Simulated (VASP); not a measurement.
# Al3GaN4 (Pm) in VASP: notebook

Al3GaN4 is run at these levels: PBEsol; tasks: single point.

All numbers are computed with VASP 6.6.1; they aren't measurements. Logs are shortened: lines on timing, memory, paths and dates and some standing lists are left out, and cuts for length are marked.

## 1. The cell of the first run

Symmetry: Pm, No. 6, monoclinic system. The conventional cell has a = 5.043 Å, b = 3.130 Å, c = 5.418 Å, α = 90.00°, β = 90.03°, γ = 90.00°. Within 2.5 Å of Al (site symmetry m) lie 4 N at 1.88 to 1.91 Å. Within 2.5 Å of Al (site symmetry m) lie 4 N at 1.90 Å. Within 2.5 Å of Al (site symmetry m) lie 4 N at 1.90 to 1.91 Å. Ga (site symmetry m) has 4 N at 1.93 to 1.96 Å within 2.6 Å. N (site symmetry m) has 3 Al at 1.90 Å and 1 Ga at 1.96 Å within 2.5 Å. N (site symmetry m) has 4 Al at 1.90 to 1.91 Å within 2.5 Å. Within 2.5 Å of N (site symmetry m) lie 2 Al at 1.88 to 1.90 Å and 2 Ga at 1.93 Å. Within 2.5 Å of N (site symmetry m) lie 3 Al at 1.89 to 1.91 Å and 1 Ga at 1.94 Å.

## 2. Single point, PBEsol

INCAR reads:

```
PREC     = Accurate       # precision mode
ENCUT    = 520            # plane-wave cutoff, eV
EDIFF    = 1E-6           # SCF threshold, eV
ISMEAR   = 0              # smearing method
SIGMA    = 0.05           # smearing width, eV
LREAL    = Auto         
LASPH    = T              # aspherical terms in the spheres
NELM     = 80             # most SCF steps
ALGO     = Normal         # electronic algorithm
ISIF     = 2              # what is computed and relaxed
LWAVE    = F              # write WAVECAR
LCHARG   = F              # write CHGCAR
GGA      = PS             # functional
NBANDS   = 56             # bands
```

KPOINTS reads:

```
Automatic mesh
0
Gamma
  5 7 2
```

POSCAR reads:

```
Al3GaN4
1.0
   -5.0434079721      0.0000000000     -0.0001149904
    0.0000000000     -3.1300738967      0.0000000000
   -0.0064725144      0.0000000000     10.8359838894
Al Ga N
6 2 8
Direct
    0.4997699583      0.5000000000      0.0836647831
    0.4997699583      0.5000000000      0.5836647831
    0.9990792961      0.5000000000      0.4174027963
    0.9990792961      0.5000000000      0.9174027963
    0.9989119344      1.0000000000      0.1658463175
    0.9989119344      1.0000000000      0.6658463175
    0.5005782866      1.0000000000      0.3331004507
    0.5005782866      1.0000000000      0.8331004507
    0.8888275252      1.0000000000      0.3331646251
    0.8888275252      1.0000000000      0.8331646251
    0.8775456762      0.5000000000      0.0835789324
    0.8775456762      0.5000000000      0.5835789324
    0.3748765205      0.5000000000      0.4200961772
    0.3748765205      0.5000000000      0.9200961772
    0.3768118028      1.0000000000      0.1631464176
    0.3768118028      1.0000000000      0.6631464176
```

Potentials or basis: VASP PAW PBE potentials, release 64 (Al, Ga_d, N).

On the command line:

```console
$ cat potpaw_PBE.64/Al/POTCAR potpaw_PBE.64/Ga_d/POTCAR potpaw_PBE.64/N/POTCAR > POTCAR
$ mpirun -np 1 vasp_std > vasp.out
```

OUTCAR:

```text
PREC = Accurate
   ENCUT = 520
   EDIFF = 1E-6
   ISMEAR = 0
   LREAL = Auto
   LASPH = T
   NELM = 80
   ISIF = 2
   GGA = PS

 ion  position               nearest neighbor table
   1  0.500  0.500  0.084-  14 1.88  15 1.89  15 1.89  11 1.91   4 3.10   5 3.10   5 3.10   5 3.10
                             5 3.10   4 3.10   7 3.12   7 3.12   8 3.13   8 3.13
   2  0.500  0.500  0.584-  13 1.88  16 1.89  16 1.89  12 1.91   3 3.10   6 3.10   6 3.10   6 3.10
                             6 3.10   3 3.10   8 3.12   8 3.12   7 3.13   7 3.13
   3  0.999  0.500  0.417-   9 1.90   9 1.90  13 1.90  12 1.90   2 3.10   7 3.10   7 3.10   2 3.10
                             7 3.11   7 3.11   6 3.11   6 3.11   5 3.14   5 3.14
   4  0.999  0.500  0.917-  10 1.90  10 1.90  14 1.90  11 1.90   1 3.10   8 3.10   8 3.10   1 3.10
                             8 3.11   8 3.11   5 3.11   5 3.11   6 3.14   6 3.14
   5  0.999  0.000  0.166-   9 1.90  11 1.90  11 1.90  15 1.91   1 3.10   1 3.10   7 3.10   1 3.10
                             1 3.10   7 3.11   4 3.11   4 3.11   3 3.14   3 3.14
   6  0.999  0.000  0.666-  10 1.90  12 1.90  12 1.90  16 1.91   2 3.10   2 3.10   8 3.10   2 3.10
                             2 3.10   8 3.11   3 3.11   3 3.11   4 3.14   4 3.14
   7  0.501  0.000  0.333-  13 1.93  13 1.93  15 1.94   9 1.96   5 3.10   3 3.10   3 3.10   3 3.11
                             3 3.11   5 3.11   1 3.12   1 3.12   2 3.13   2 3.13
   8  0.501  0.000  0.833-  14 1.93  14 1.93  16 1.94  10 1.96   6 3.10   4 3.10   4 3.10   4 3.11
                             4 3.11   6 3.11   2 3.12   2 3.12   1 3.13   1 3.13
   9  0.889  0.000  0.333-   3 1.90   3 1.90   5 1.90   7 1.96
  10  0.889  0.000  0.833-   4 1.90   4 1.90   6 1.90   8 1.96
  11  0.878  0.500  0.084-   4 1.90   5 1.90   5 1.90   1 1.91
  12  0.878  0.500  0.584-   3 1.90   6 1.90   6 1.90   2 1.91
  13  0.375  0.500  0.420-   2 1.88   3 1.90   7 1.93   7 1.93
  14  0.375  0.500  0.920-   1 1.88   4 1.90   8 1.93   8 1.93
  15  0.377  0.000  0.163-   1 1.89   1 1.89   5 1.91   7 1.94
  16  0.377  0.000  0.663-   2 1.89   2 1.89   6 1.91   8 1.94

  LATTYP: Found a simple monoclinic cell.
 ALAT       =     5.0434079734
 B/A-ratio  =     0.6206267495
 C/A-ratio  =     2.1485443731
 COS(beta)  =    -0.0005745165

  Lattice vectors:

 A1 = (  -5.0434079721,   0.0000000000,  -0.0001149904)
 A2 = (   0.0000000000,   3.1300738967,   0.0000000000)
 A3 = (   0.0064725144,   0.0000000000, -10.8359838894)

Analysis of symmetry for initial positions (statically):
=====================================================================
 Subroutine PRICEL returns following result:

  LATTYP: Found a simple monoclinic cell.
 ALAT       =     5.0434079734
 B/A-ratio  =     0.6206267495
 C/A-ratio  =     1.0742721865
 COS(beta)  =    -0.0005745165

  Lattice vectors:

 A1 = (  -5.0434079721,   0.0000000000,  -0.0001149904)
 A2 = (   0.0000000000,   3.1300738967,   0.0000000000)
 A3 = (   0.0032362572,   0.0000000000,  -5.4179919447)

   2 primitive cells build up your supercell.

 Routine SETGRP: Setting up the symmetry group for a
 simple monoclinic supercell.

 Subroutine GETGRP returns: Found  2 space group operations
 (whereof  2 operations were pure point group operations)
 out of a pool of  4 trial point group operations.

The static configuration has the point symmetry C_1h.

Analysis of symmetry for dynamics (positions and initial velocities):
=====================================================================
 Subroutine PRICEL returns following result:

  LATTYP: Found a simple monoclinic cell.
 ALAT       =     5.0434079734
 B/A-ratio  =     0.6206267495
 C/A-ratio  =     1.0742721865
 COS(beta)  =    -0.0005745165

  Lattice vectors:

 A1 = (  -5.0434079721,   0.0000000000,  -0.0001149904)
 A2 = (   0.0000000000,   3.1300738967,   0.0000000000)
 A3 = (   0.0032362572,   0.0000000000,  -5.4179919447)

   2 primitive cells build up your supercell.

 Routine SETGRP: Setting up the symmetry group for a
 simple monoclinic supercell.

 Subroutine GETGRP returns: Found  2 space group operations
 (whereof  2 operations were pure point group operations)
 out of a pool of  4 trial point group operations.

The dynamic configuration has the point symmetry C_1h.

 Subroutine INISYM returns: Found  2 space group operations
 (whereof  2 operations are pure point group operations),
 and found     2 'primitive' translations

----------------------------------------------------------------------------------------

                                     Primitive cell

  volume of cell :      85.5297

  direct lattice vectors                    reciprocal lattice vectors
    -5.043407972  0.000000000 -0.000114990    -0.198278623  0.000000000 -0.000118435
     0.000000000  3.130073897  0.000000000     0.000000000  0.319481275  0.000000000
     0.003236257  0.000000000 -5.417991945     0.000004208  0.000000000 -0.184570224

  length of vectors
     5.043407973  3.130073897  5.417992911     0.198278658  0.319481275  0.184570224

  position of ions in fractional coordinates (direct lattice)
     0.499769958  0.500000000  0.832670434
     0.999079296  0.500000000  0.165194407
     0.998911934  0.000000000  0.668307365
     0.500578287  0.000000000  0.333799099
     0.888827525  0.000000000  0.333670750
     0.877545676  0.500000000  0.832842135
     0.374876521  0.500000000  0.159807646
     0.376811803  0.000000000  0.673707165

  ion indices of the primitive-cell ions
   primitive index   ion index
                 1           1
                 2           4
                 3           5
                 4           7
                 5           9
                 6          11
                 7          14
                 8          15

----------------------------------------------------------------------------------------

 KPOINTS: Automatic mesh

Automatic generation of k-mesh.
 Grid dimensions read from file:
 generate k-points for:    5    7    2

 Generating k-lattice:

  Cartesian coordinates                     Fractional coordinates (reciprocal lattice)
    -0.039655725  0.000000000 -0.000023687     0.200000000  0.000000000  0.000000000
     0.000000000 -0.045640182  0.000000000     0.000000000  0.142857143  0.000000000
    -0.000001052  0.000000000  0.046142556    -0.000000000  0.000000000  0.500000000

  Length of vectors
     0.039655732  0.045640182  0.046142556

  Shift w.r.t. Gamma in fractional coordinates (k-lattice)
     0.000000000  0.000000000  0.000000000

 Subroutine IBZKPT returns following result:
 ===========================================

 Found     24 irreducible k-points:

 Following reciprocal coordinates:
            Coordinates               Weight
  0.000000  0.000000  0.000000      1.000000
  0.200000  0.000000 -0.000000      2.000000
  0.400000  0.000000  0.000000      2.000000
  0.000000  0.142857  0.000000      2.000000
  0.200000  0.142857 -0.000000      4.000000
  0.400000  0.142857  0.000000      4.000000
[... 16 lines left out ...]
  0.200000  0.428571  0.500000      4.000000
  0.400000  0.428571  0.500000      4.000000
   k-points           NKPTS =     24   k-points in BZ     NKDIM =     24   number of bands    NBANDS=     56
   number of dos      NEDOS =    301   number of ions     NIONS =     16
   total plane-waves  NPLWV =  80640
   dimension x,y,z NGX =    40 NGY =   24 NGZ =   84
   dimension x,y,z NGXF=    80 NGYF=   48 NGZF=  168
   ions per type =               6   2   8
   NGX,Y,Z   is equivalent  to a cutoff of  13.19, 12.75, 12.89 a.u.
   NGXF,Y,Z  is equivalent  to a cutoff of  26.37, 25.49, 25.77 a.u.
 SYSTEM =  unknown system
   PREC   = accura    normal or accurate (medium, high low for compatibility)
   ISTART =      0    job   : 0-new  1-cont  2-samecut
   ICHARG =      2    charge: 1-file 2-atom 10-const
   ISPIN  =      1    spin polarized calculation?
   LNONCOLLINEAR =      F non collinear calculations
   LSORBIT =      F    spin-orbit coupling
   LASPH  =      T    aspherical Exc in radial PAW
   ENCUT  =  520.0 eV  38.22 Ry    6.18 a.u.   9.38  5.82 20.15*2*pi/ulx,y,z
   NELM   =     80;   NELMIN=  2; NELMDL= -5     # of ELM steps
   EDIFF  = 0.1E-05   stopping-criterion for ELM
   LREAL  =      T    real-space projection
   EDIFFG = 0.1E-04   stopping-criterion for IOM
   NSW    =      0    number of steps for IOM
   IBRION =     -1    ionic relax: 0-MD 1-quasi-New 2-CG
   NFREE  =      0    steps in history (QN), initial steepest desc. (CG)
   ISIF   =      2    stress and relaxation
   ISYM   =      2    0-nonsym 1-usesym 2-fastsym
   POTIM  = 0.5000    time-step for ionic-motion
   TEBEG  =    0.0;   TEEND  =   0.0 temperature during run
   PSTRESS=    0.0 pullay stress
   NELECT =      84.0000    total number of electrons
   NUPDOWN=      -1.0000    fix difference up-down
   EMIN   =  10.00;   EMAX   =-10.00  energy-range for DOS
   EFERMI =   0.00;   METHOD = LEGACY
   ISMEAR =     0;   SIGMA  =   0.05  broadening in eV -4-tet -1-fermi 0-gaus
   EFERMI_NEDOS =   21; number of points for ismear=-14 and -15
   IALGO  =     38    algorithm
   IMIX   =      4    mixing-type and parameters
     AMIX     =   0.40;   BMIX     =  1.00
     AMIX_MAG =   1.60;   BMIX_MAG =  1.00
  volume/ion in A,a.u.               =      10.69        72.15
  Fermi-wavevector in a.u.,A,eV,Ry     =   1.291573  2.440719 22.696701  1.668160
  Thomas-Fermi vector in A             =   2.423334
   LORBIT       =      0    0 simple, 1 ext, 2 COOP (PROOUT), +10 PAW based schemes
   GGA     = PS    functional components
   LHFCALC =     F    Hartree Fock is set to
   AEXX    =    0.0000 exact exchange contribution
   IVDW    =     0    specifies the selected vdW correction
   LEPSILON=     F    determine dielectric tensor
   LRPA    =     F    only Hartree local field effects (RPA)
 non-spin polarized calculation
 Gauss-broadening in eV      SIGMA  =   0.05
  energy-cutoff  :      520.00
  volume of cell :      171.06
 maximum number of plane-waves:      4632
 NGX is ok and might be reduce to    40

 number of electron      83.9999982 magnetization

 Free energy of the ion-electron system (eV)
  ---------------------------------------------------
  ext. energy  EPLUGINS =         0.00000000
  ---------------------------------------------------
  free energy    TOTEN  =      -120.13547036 eV

  energy without entropy =     -120.13547036  energy(sigma->0) =     -120.13547036

 E-fermi :   6.0452     XC(G=0): -11.3207

 val. band max:        5.7789286840   @ k =   0.0000   0.0000   0.0000
 cond. band min:       9.2740839738   @ k =   0.0000   0.0000   0.0000
 fundamental gap:      3.4951552898
 Fermi energy:         6.0451539111

 k-point     1 :       0.0000    0.0000    0.0000
  band No.  band energies     occupation
      1      -9.5588      2.00000
      2      -8.9697      2.00000
      3      -8.7937      2.00000
      4      -8.1745      2.00000
      5      -8.1290      2.00000
      6      -8.0223      2.00000
[... 46 lines left out ...]
     53      13.8839      0.00000
     54      14.9059      0.00000

 k-point     2 :       0.2000    0.0000   -0.0000
  band No.  band energies     occupation
      1      -9.4186      2.00000
      2      -8.8683      2.00000
      3      -8.6783      2.00000
      4      -8.2236      2.00000
      5      -8.1195      2.00000
      6      -8.0364      2.00000
[... 1246 lines left out ...]
 k-point    24 :       0.4000    0.4286    0.5000
  band No.  band energies     occupation
      1      -8.3401      2.00000
      2      -8.3339      2.00000
      3      -7.9132      2.00000
      4      -7.9033      2.00000
      5      -7.7293      2.00000
      6      -7.7183      2.00000
[... 46 lines left out ...]
     53      14.7118      0.00000
     54      14.7144      0.00000
 [bands above 54 left out]

------------------------ aborting loop because EDIFF is reached ----------------------------------------

  FORCE on cell =-STRESS in cart. coord.  units (eV):
  Direction    XX          YY          ZZ          XY          YZ          ZX
  --------------------------------------------------------------------------------------
  -------------------------------------------------------------------------------------
  Total       -0.0366070     -0.0352490     -0.0583745      0.0000000      0.0000000     -0.0103363
  in kB       -0.3428689     -0.3301488     -0.5467472      0.0000000      0.0000000     -0.0968115
  external PRESSURE =      -0.4065883 kB  Pullay stress =       0.0000000 kB

 VOLUME and BASIS-vectors are now :
 -----------------------------------------------------------------------------
  energy-cutoff  :      520.00
  volume of cell :      171.06
      direct lattice vectors                 reciprocal lattice vectors
    -5.043407972  0.000000000 -0.000114990    -0.198278623  0.000000000 -0.000118435
     0.000000000 -3.130073897  0.000000000     0.000000000 -0.319481275  0.000000000
    -0.006472514  0.000000000 10.835983889    -0.000002104  0.000000000  0.092285112

 POSITION                                       TOTAL-FORCE (eV/Angst)
 -----------------------------------------------------------------------------------
     -2.52109     -1.56504      0.90653         0.006134      0.000000      0.005869
     -2.52432     -1.56504      6.32452         0.006134     -0.000000      0.005869
     -5.04147     -1.56504      4.52286         0.001927     -0.000000      0.003621
     -5.04470     -1.56504      9.94085         0.001927     -0.000000      0.003621
     -5.03899      0.00000      1.79699         0.000587     -0.000000     -0.003853
     -5.04223      0.00000      7.21499         0.000587     -0.000000     -0.003853
[... 8 lines left out ...]
     -1.90147      0.00000      1.76781        -0.005470     -0.000000      0.006938
     -1.90471      0.00000      7.18580        -0.005470     -0.000000      0.006938
 -----------------------------------------------------------------------------------
    total drift:                                0.007229      0.000000      0.003548

  FREE ENERGIE OF THE ION-ELECTRON SYSTEM (eV)
  ---------------------------------------------------
  free  energy   TOTEN  =      -120.1354703582 eV

  energy  without entropy=     -120.1354703582  energy(sigma->0) =     -120.13547036
```

Wall time 5.9 min (1 thread of Intel Xeon Platinum 8259CL at 2.50GHz (Skylake/Cascade Lake), shared host); peak memory 0.34 GiB.

What came out:

```
Free energy            : -120.1355 eV
Pressure               : 0.0 GPa
Largest force          : 0.016 eV/Å
Band gap on the k mesh : 3.50 eV
```

Forces on the atoms (eV/Å):
```
Al   0.006  0.000  0.006
Al   0.006  0.000  0.006
Al   0.002  0.000  0.004
Al   0.002  0.000  0.004
Al   0.001  0.000 -0.004
Al   0.001  0.000 -0.004
Ga   0.001  0.000  0.002
Ga   0.001  0.000  0.002
N    0.009  0.000 -0.001
N    0.009  0.000 -0.001
N   -0.002  0.000 -0.001
N   -0.002  0.000 -0.001
N   -0.011  0.000 -0.013
N   -0.011  0.000 -0.013
N   -0.005  0.000  0.007
N   -0.005  0.000  0.007
```

Caveat: the PAW data sets were made with another functional, which shifts forces and pressure a little.

## 3. Single point, PBEsol

INCAR reads:

```
SYSTEM = Al3GaN4
PREC     = Accurate       ! precision mode
ENCUT    = 600            ! plane-wave cutoff, eV
EDIFF    = 1E-6           ! SCF threshold, eV
ISMEAR   = 0              ! smearing method
SIGMA    = 0.1            ! smearing width, eV
LREAL    = .False.        ! projectors in reciprocal space
LASPH    = .True.         ! aspherical terms in the spheres
NELM     = 120            ! most SCF steps
ALGO     = Normal         ! electronic algorithm
ISIF     = 2              ! what is computed and relaxed
LWAVE    = .False.        ! write WAVECAR
LCHARG   = .True.         ! write CHGCAR
GGA      = PS             ! functional
LELF     = .True.         ! ELF
LVHAR    = .True.       
NBANDS   = 31             ! bands
GGA_COMPAT= .False.
```

KPOINTS reads:

```
regular mesh
0
Gamma
  4 6 4
  0 0 0
```

POSCAR reads:

```
Al3GaN4
1.0
    5.0376935905      0.0000000000      0.0000000000
    0.0000000000      3.1254377800      0.0000000000
   -0.0033559659      0.0000000000      5.4111720837
Al Ga N
3 1 4
Direct
    0.5000987300      0.5000000000      0.1672803900
    0.0007635700      0.5000000000      0.8349643100
    0.0008865500      0.0000000000      0.3315828000
    0.4997148900      0.0000000000      0.6661637400
    0.1101354300      0.0000000000      0.6662955400
    0.1225865200      0.5000000000      0.1671738600
    0.6259035500      0.5000000000      0.8412775200
    0.6235097600      0.0000000000      0.3252628400
```

Potentials or basis: VASP PAW PBE potentials, release 64 (Al, Ga_d, N).

On the command line:

```console
$ cat potpaw_PBE.64/Al/POTCAR potpaw_PBE.64/Ga_d/POTCAR potpaw_PBE.64/N/POTCAR > POTCAR
$ mpirun -np 1 vasp_std > vasp.out
```

It took 2.6 min on 1 thread of Intel Xeon 8481C, shared host; peak memory 0.3 GiB.

It converged, with:

| Quantity | Value |
| --- | --- |
| Free energy | -60.0697 eV |
| Pressure | 0.6 GPa |
| Largest force | 0.184 eV/Å |
| Band gap on the k mesh | 3.52 eV |

Forces in eV/Å, atoms in the order of the input:
```
Al  -0.011  0.000  0.020
Al   0.036  0.000  0.013
Al   0.026  0.000 -0.015
Ga  -0.017  0.000  0.002
N    0.119  0.000 -0.003
N    0.000  0.000  0.003
N   -0.107  0.000 -0.150
N   -0.047  0.000  0.130
```

Levels at points of the mesh, in eV from the valence-band top:
```
           k point  band 17  band 18  band 19  band 20  band 21  band 22  band 23  band 24  band 25  band 26
(0.00, 0.00, 0.00)    -0.88    -0.73    -0.09     0.00     0.00     3.52     5.45     5.89     6.00     7.62
(0.50, 0.00, 0.00)    -1.30    -0.65    -0.65    -0.32    -0.26     4.82     5.20     5.67     6.09     8.51
(0.00, 0.50, 0.00)    -2.91    -1.89    -1.83    -1.56    -1.49     5.63     5.63     7.57     7.71     7.98
(0.50, 0.50, 0.00)    -2.98    -1.19    -1.17    -1.15    -0.88     6.11     6.47     6.49     6.50     8.25
(0.00, 0.00, 0.50)    -1.57    -0.56    -0.54    -0.41    -0.20     5.51     5.79     6.96     7.38     7.79
(0.50, 0.00, 0.50)    -1.46    -1.20    -1.15    -1.12    -0.74     5.86     6.13     6.31     6.44     8.12
(0.00, 0.50, 0.50)    -2.20    -1.96    -1.86    -0.78    -0.63     5.17     5.58     5.75     5.89     6.99
(0.50, 0.50, 0.50)    -1.58    -1.52    -1.43    -1.41    -1.18     4.68     5.09     5.13     5.17     7.75
```

Caveat: the PAW data sets were made with another functional, which shifts forces and pressure a little.
